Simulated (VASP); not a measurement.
# NbC7 (P6_3/mmc) in VASP: single point with PBE

Aim: the single point of NbC7 with PBE.

Everything below comes from runs of VASP 6.6.1. Logs are shortened: lines on timing, memory, paths and dates and some standing lists are left out, and cuts for length are marked.

### Step 1. The cell of the first run

Symmetry: P6_3/mmc, No. 194, hexagonal system. The conventional cell has a = 4.163 Å, b = 4.163 Å, c = 12.078 Å, α = 90.00°, β = 90.00°, γ = 120.00°. Nb (site symmetry -6m2) has 15 C at 2.40 to 3.32 Å within 3.4 Å. Within 1.9 Å of C (site symmetry 2) lie 3 C at 1.39 Å. C (site symmetry -6m2) has 3 Nb at 2.40 Å and 12 C at 3.32 Å within 3.4 Å.

### Step 2. Single point, PBE

File INCAR:

```
ALGO = Normal
EDIFF = 1E-6
ENCUT = 600
GGA = PE
GGA_COMPAT = False
ISIF = 2
ISMEAR = 0
LASPH = True
LCHARG = False
LREAL = False
LWAVE = False
NBANDS = 55
NELM = 120
PREC = Accurate
SIGMA = 0.1
```

File KPOINTS:

```
k-points
0
Gamma
  6 6 2
```

File POSCAR:

```
NbC7
1.0
    4.1631804443      0.0000000000      0.0000000000
   -2.0815902221      3.6054200253      0.0000000000
    0.0000000000      0.0000000000     12.0776487072
Nb C
2 14
Direct
    0.3333333333      0.6666666667      0.2500000000
    0.6666666667      0.3333333333      0.7500000000
    0.6669609336      0.6669609336      0.0000000000
    0.0000000000      0.6669609336      0.0000000000
    0.6669609336      0.0000000000      0.0000000000
    0.0000000000      0.3330390664      0.0000000000
    0.3330390664      0.3330390664      0.0000000000
    0.3330390664      0.0000000000      0.0000000000
    0.6666666667      0.3333333333      0.2500000000
    0.3330390664      0.3330390664      0.5000000000
    0.3330390664      0.0000000000      0.5000000000
    0.0000000000      0.3330390664      0.5000000000
    0.6669609336      0.0000000000      0.5000000000
    0.0000000000      0.6669609336      0.5000000000
    0.6669609336      0.6669609336      0.5000000000
    0.3333333333      0.6666666667      0.7500000000
```

Potentials or basis: VASP PAW PBE potentials, release 64 (Nb_sv, C).

On the command line:

```sh
$ cat potpaw_PBE.64/Nb_sv/POTCAR potpaw_PBE.64/C/POTCAR > POTCAR
$ mpirun -np 1 vasp_std > vasp.out
```

OUTCAR:

```text
EDIFF = 1E-6
   ENCUT = 600
   GGA = PE
   ISIF = 2
   ISMEAR = 0
   LASPH = True
   LREAL = False
   NELM = 120
   PREC = Accurate

 ion  position               nearest neighbor table
   1  0.333  0.667  0.250-   9 2.40   9 2.40   9 2.40
   2  0.667  0.333  0.750-  16 2.40  16 2.40  16 2.40
   3  0.667  0.667  0.000-   5 1.39   4 1.39   7 1.39
   4  0.000  0.667  0.000-   3 1.39   8 1.39   6 1.39
   5  0.667  0.000  0.000-   3 1.39   6 1.39   8 1.39
   6  0.000  0.333  0.000-   7 1.39   5 1.39   4 1.39
[... 8 lines left out ...]
  15  0.667  0.667  0.500-  13 1.39  14 1.39  10 1.39
  16  0.333  0.667  0.750-   2 2.40   2 2.40   2 2.40

  LATTYP: Found a hexagonal cell.
 ALAT       =     4.1631804443
 C/A-ratio  =     2.9010629899

  Lattice vectors:

 A1 = (   4.1631804443,   0.0000000000,   0.0000000000)
 A2 = (  -2.0815902221,   3.6054200253,   0.0000000000)
 A3 = (   0.0000000000,   0.0000000000,  12.0776487072)

Analysis of symmetry for initial positions (statically):
=====================================================================
 Subroutine PRICEL returns:
 Original cell was already a primitive cell.

 Routine SETGRP: Setting up the symmetry group for a
 hexagonal supercell.

 Subroutine GETGRP returns: Found 24 space group operations
 (whereof 12 operations were pure point group operations)
 out of a pool of 24 trial point group operations.

The static configuration has the point symmetry D_3d.
 The point group associated with its full space group is D_6h.

Analysis of symmetry for dynamics (positions and initial velocities):
=====================================================================
 Subroutine PRICEL returns:
 Original cell was already a primitive cell.

 Routine SETGRP: Setting up the symmetry group for a
 hexagonal supercell.

 Subroutine GETGRP returns: Found 24 space group operations
 (whereof 12 operations were pure point group operations)
 out of a pool of 24 trial point group operations.

The dynamic configuration has the point symmetry D_3d.
 The point group associated with its full space group is D_6h.

 Subroutine INISYM returns: Found 24 space group operations
 (whereof 12 operations are pure point group operations),
 and found     1 'primitive' translations

----------------------------------------------------------------------------------------

                                     Primitive cell

  volume of cell :     181.2857

  direct lattice vectors                    reciprocal lattice vectors
     4.163180444  0.000000000  0.000000000     0.240200975  0.138680097  0.000000000
    -2.081590222  3.605420025  0.000000000     0.000000000  0.277360195  0.000000000
     0.000000000  0.000000000 12.077648707     0.000000000  0.000000000  0.082797573

  length of vectors
     4.163180444  4.163180444 12.077648707     0.277360195  0.277360195  0.082797573

  position of ions in fractional coordinates (direct lattice)
     0.333333333  0.666666667  0.250000000
     0.666666667  0.333333333  0.750000000
     0.666960934  0.666960934  0.000000000
     1.000000000  0.666960934  0.000000000
     0.666960934  0.000000000  0.000000000
     1.000000000  0.333039066  0.000000000
[... 8 lines left out ...]
     0.666960934  0.666960934  0.500000000
     0.333333333  0.666666667  0.750000000

  ion indices of the primitive-cell ions
   primitive index   ion index
                 1           1
                 2           2
                 3           3
                 4           4
                 5           5
                 6           6
[... 8 lines left out ...]
                15          15
                16          16

----------------------------------------------------------------------------------------

 KPOINTS: k-points

Automatic generation of k-mesh.
 Grid dimensions read from file:
 generate k-points for:    6    6    2

 Generating k-lattice:

  Cartesian coordinates                     Fractional coordinates (reciprocal lattice)
     0.040033496  0.023113350  0.000000000     0.166666667 -0.000000000  0.000000000
     0.000000000  0.046226699  0.000000000     0.000000000  0.166666667  0.000000000
     0.000000000  0.000000000  0.041398786     0.000000000  0.000000000  0.500000000

  Length of vectors
     0.046226699  0.046226699  0.041398786

  Shift w.r.t. Gamma in fractional coordinates (k-lattice)
     0.000000000  0.000000000  0.000000000

 Subroutine IBZKPT returns following result:
 ===========================================

 Found     14 irreducible k-points:

 Following reciprocal coordinates:
            Coordinates               Weight
  0.000000  0.000000  0.000000      1.000000
  0.166667  0.000000  0.000000      6.000000
  0.333333  0.000000  0.000000      6.000000
  0.500000  0.000000  0.000000      3.000000
  0.166667  0.166667  0.000000      6.000000
  0.333333  0.166667  0.000000     12.000000
  0.333333  0.333333  0.000000      2.000000
  0.000000  0.000000  0.500000      1.000000
  0.166667  0.000000  0.500000      6.000000
  0.333333  0.000000  0.500000      6.000000
  0.500000  0.000000  0.500000      3.000000
  0.166667  0.166667  0.500000      6.000000
  0.333333  0.166667  0.500000     12.000000
  0.333333  0.333333  0.500000      2.000000
   k-points           NKPTS =     14   k-points in BZ     NKDIM =     14   number of bands    NBANDS=     55
   number of dos      NEDOS =    301   number of ions     NIONS =     16
   total plane-waves  NPLWV = 124416
   dimension x,y,z NGX =    36 NGY =   36 NGZ =   96
   dimension x,y,z NGXF=    72 NGYF=   72 NGZF=  192
   ions per type =               2  14
   NGX,Y,Z   is equivalent  to a cutoff of  14.38, 14.38, 13.21 a.u.
   NGXF,Y,Z  is equivalent  to a cutoff of  28.75, 28.75, 26.43 a.u.
 SYSTEM =  unknown system
   PREC   = accura    normal or accurate (medium, high low for compatibility)
   ISTART =      0    job   : 0-new  1-cont  2-samecut
   ICHARG =      2    charge: 1-file 2-atom 10-const
   ISPIN  =      1    spin polarized calculation?
   LNONCOLLINEAR =      F non collinear calculations
   LSORBIT =      F    spin-orbit coupling
   LASPH  =      T    aspherical Exc in radial PAW
   ENCUT  =  600.0 eV  44.10 Ry    6.64 a.u.   8.31  8.31 24.12*2*pi/ulx,y,z
   NELM   =    120;   NELMIN=  2; NELMDL= -5     # of ELM steps
   EDIFF  = 0.1E-05   stopping-criterion for ELM
   LREAL  =      F    real-space projection
   EDIFFG = 0.1E-04   stopping-criterion for IOM
   NSW    =      0    number of steps for IOM
   IBRION =     -1    ionic relax: 0-MD 1-quasi-New 2-CG
   NFREE  =      0    steps in history (QN), initial steepest desc. (CG)
   ISIF   =      2    stress and relaxation
   ISYM   =      2    0-nonsym 1-usesym 2-fastsym
   POTIM  = 0.5000    time-step for ionic-motion
   TEBEG  =    0.0;   TEEND  =   0.0 temperature during run
   PSTRESS=    0.0 pullay stress
   NELECT =      82.0000    total number of electrons
   NUPDOWN=      -1.0000    fix difference up-down
   EMIN   =  10.00;   EMAX   =-10.00  energy-range for DOS
   EFERMI =   0.00;   METHOD = LEGACY
   ISMEAR =     0;   SIGMA  =   0.10  broadening in eV -4-tet -1-fermi 0-gaus
   EFERMI_NEDOS =   21; number of points for ismear=-14 and -15
   IALGO  =     38    algorithm
   IMIX   =      4    mixing-type and parameters
     AMIX     =   0.40;   BMIX     =  1.00
     AMIX_MAG =   1.60;   BMIX_MAG =  1.00
  volume/ion in A,a.u.               =      11.33        76.46
  Fermi-wavevector in a.u.,A,eV,Ry     =   1.256681  2.374782 21.486952  1.579246
  Thomas-Fermi vector in A             =   2.390377
   LORBIT       =      0    0 simple, 1 ext, 2 COOP (PROOUT), +10 PAW based schemes
   GGA     = PE    functional components
   LHFCALC =     F    Hartree Fock is set to
   AEXX    =    0.0000 exact exchange contribution
   IVDW    =     0    specifies the selected vdW correction
   LEPSILON=     F    determine dielectric tensor
   LRPA    =     F    only Hartree local field effects (RPA)
 non-spin polarized calculation
 Gauss-broadening in eV      SIGMA  =   0.10
  energy-cutoff  :      600.00
  volume of cell :      181.29
 maximum number of plane-waves:      6078
 NGX is ok and might be reduce to    36

 number of electron      81.9999999 magnetization

 Free energy of the ion-electron system (eV)
  ---------------------------------------------------
  ext. energy  EPLUGINS =         0.00000000
  ---------------------------------------------------
  free energy    TOTEN  =      -138.21969395 eV

  energy without entropy =     -138.16759562  energy(sigma->0) =     -138.19364479

 E-fermi :   5.5804     XC(G=0): -10.3142

 val. band max:        5.5398740720   @ k =   0.1667   0.0000   0.5000
 cond. band min:       5.6074616397   @ k =   0.1667   0.0000   0.0000
 fundamental gap:      0.0675875676
 Fermi energy:         5.5803686744

 k-point     1 :       0.0000    0.0000    0.0000
  band No.  band energies     occupation
      1     -50.4761      2.00000
      2     -50.4761      2.00000
      3     -26.6646      2.00000
      4     -26.6643      2.00000
      5     -26.3359      2.00000
      6     -26.3359      2.00000
[... 45 lines left out ...]
     52       8.9166      0.00000
     53      10.4179      0.00000

 k-point     2 :       0.1667    0.0000    0.0000
  band No.  band energies     occupation
      1     -50.4758      2.00000
      2     -50.4758      2.00000
      3     -26.6639      2.00000
      4     -26.6636      2.00000
      5     -26.3438      2.00000
      6     -26.3438      2.00000
[... 45 lines left out ...]
     52       9.1152      0.00000
     53       9.7034      0.00000
[... 614 lines left out ...]
     52       8.3013      0.00000
     53       9.9632      0.00000

 k-point    14 :       0.3333    0.3333    0.5000
  band No.  band energies     occupation
      1     -50.4746      2.00000
      2     -50.4746      2.00000
      3     -26.6613      2.00000
      4     -26.6613      2.00000
      5     -26.3613      2.00000
      6     -26.3613      2.00000
[... 45 lines left out ...]
     52       9.9983      0.00000
     53      10.1161      0.00000
 [bands above 53 left out]

------------------------ aborting loop because EDIFF is reached ----------------------------------------

  FORCE on cell =-STRESS in cart. coord.  units (eV):
  Direction    XX          YY          ZZ          XY          YZ          ZX
  --------------------------------------------------------------------------------------
  -------------------------------------------------------------------------------------
  Total       -0.5714346     -0.5714346      0.8723825     -0.0000000      0.0000000      0.0000000
  in kB       -5.0502583     -5.0502583      7.7099942     -0.0000000      0.0000000      0.0000000
  external PRESSURE =      -0.7968408 kB  Pullay stress =       0.0000000 kB

 VOLUME and BASIS-vectors are now :
 -----------------------------------------------------------------------------
  energy-cutoff  :      600.00
  volume of cell :      181.29
      direct lattice vectors                 reciprocal lattice vectors
     4.163180444  0.000000000  0.000000000     0.240200975  0.138680097  0.000000000
    -2.081590222  3.605420025  0.000000000     0.000000000  0.277360195  0.000000000
     0.000000000  0.000000000 12.077648707     0.000000000  0.000000000  0.082797573

 POSITION                                       TOTAL-FORCE (eV/Angst)
 -----------------------------------------------------------------------------------
     -0.00000      2.40361      3.01941        -0.000000     -0.000000     -0.000000
      2.08159      1.20181      9.05824        -0.000000     -0.000000     -0.000000
      1.38834      2.40467      0.00000        -0.009915     -0.017174      0.000000
     -1.38834      2.40467      0.00000         0.009915     -0.017174      0.000000
      2.77668      0.00000      0.00000        -0.019830     -0.000000     -0.000000
     -0.69325      1.20075      0.00000        -0.009915      0.017174      0.000000
[... 8 lines left out ...]
      1.38834      2.40467      6.03882        -0.009915     -0.017174      0.000000
     -0.00000      2.40361      9.05824        -0.000000     -0.000000     -0.000000
 -----------------------------------------------------------------------------------
    total drift:                               -0.000000      0.000000     -0.000000

  FREE ENERGIE OF THE ION-ELECTRON SYSTEM (eV)
  ---------------------------------------------------
  free  energy   TOTEN  =      -138.2196939492 eV

  energy  without entropy=     -138.1675956239  energy(sigma->0) =     -138.19364479
```

Run time: 4.1 min. Hardware: 1 thread of Intel Xeon 8481C, shared host; peak memory 0.41 GiB.

What came out:

```yaml
Free_energy: -138.2197 eV
Pressure: -0.1 GPa
Largest_force: 0.020 eV/Å
Band_gap_on_the_k_mesh: zero (bands 41 and 42 overlap by 0.89 eV)
```

Forces in eV/Å, atoms in the order of the input:
```
Nb   0.000  0.000  0.000
Nb   0.000  0.000  0.000
C   -0.010 -0.017  0.000
C    0.010 -0.017  0.000
C   -0.020  0.000  0.000
C   -0.010  0.017  0.000
C    0.010  0.017  0.000
C    0.020  0.000  0.000
C    0.000  0.000  0.000
C    0.010  0.017  0.000
C    0.020  0.000  0.000
C   -0.010  0.017  0.000
C   -0.020  0.000  0.000
C    0.010 -0.017  0.000
C   -0.010 -0.017  0.000
C    0.000  0.000  0.000
```

The gap in the log of VASP goes by the Fermi energy; the results here count the filled bands.